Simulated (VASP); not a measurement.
A run of VASP 6.6.1:

File INCAR:

```
SYSTEM = ZnS
ALGO = Normal
EDIFF = 1E-8
ENCUT = 400
GGA = PE
GGA_COMPAT = .FALSE.
ISIF = 2
ISMEAR = -1
LASPH = .TRUE.
LCHARG = .FALSE.
LEFG = .TRUE.
LREAL = .FALSE.
LWAVE = .FALSE.
NBANDS = 26
NELM = 120
PREC = Accurate
SIGMA = 0.03
```

KPOINTS

```
k-points
0
G
  8 8 5
  0 0 0
```

The input POSCAR:

```
ZnS
1.0
    3.8109987816      0.0000000000      0.0000000000
   -1.9054993908      3.3004217586      0.0000000000
    0.0000000000      0.0000000000      6.0469800000
Zn S
2 2
Direct
    0.3333333333      0.6666666667      0.0000000000
    0.6666666667      0.3333333333      0.5000000000
    0.3333333333      0.6666666667      0.3850000000
    0.6666666667      0.3333333333      0.8850000000
```

Potentials or basis: VASP PAW PBE potentials, release 64 (Zn, S).

Launch:

```sh
$ cat potpaw_PBE.64/Zn/POTCAR potpaw_PBE.64/S/POTCAR > POTCAR
$ mpirun -np 1 vasp_std > vasp.out
```

Hardware: 1 thread of Intel(R) Xeon(R) Platinum 8375C CPU @ 2.90GHz (Ice Lake), on a shared host.

Q: Estimate the wall time of this run.

A: Wall time 42 s on 1 thread of Intel(R) Xeon(R) Platinum 8375C CPU @ 2.90GHz (Ice Lake), with other jobs on the host, peak memory 0.18 GiB. Counts: scf iterations 17, k points 30.
